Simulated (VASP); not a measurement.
Input of a VASP 6.6.1 run:

File INCAR:

```
ALGO     = Normal         # electronic algorithm
EDIFF    = 1E-6           # SCF threshold, eV
ENCUT    = 400            # plane-wave cutoff, eV
GGA      = PE             # functional
GGA_COMPAT= False        
ISIF     = 2              # what is computed and relaxed
ISMEAR   = 0              # smearing method
LASPH    = True           # aspherical terms in the spheres
LCHARG   = False          # write CHGCAR
LREAL    = False          # projectors in reciprocal space
LWAVE    = False          # write WAVECAR
NBANDS   = 12             # bands
NELM     = 120            # most SCF steps
PREC     = Accurate       # precision mode
SIGMA    = 0.1            # smearing width, eV
```

KPOINTS

```
k-points
0
Gamma
  6 6 6
```

File POSCAR:

```
Zn
1.0
    0.0000000000      3.9770000000      3.9770000000
    3.9770000000      0.0000000000      3.9770000000
    3.9770000000      3.9770000000      0.0000000000
Zn
1
Direct
    0.5000000000      0.5000000000      0.5000000000
```

Potentials or basis: VASP PAW PBE potentials, release 64 (Zn).

Launch:

```console
$ cat potpaw_PBE.64/Zn/POTCAR > POTCAR
$ mpirun -np 1 vasp_std > vasp.out
```

Q: Estimate the band gap on the k mesh.

A: 3.66 eV, indirect (least direct gap 3.80 eV).

Q: Predict the pressure.

A: -0.1 GPa.

Time and hardware: the PBE single point behind this took 13 s of wall time on one MPI rank of Intel Xeon 6975P-C. The host was shared with other jobs.
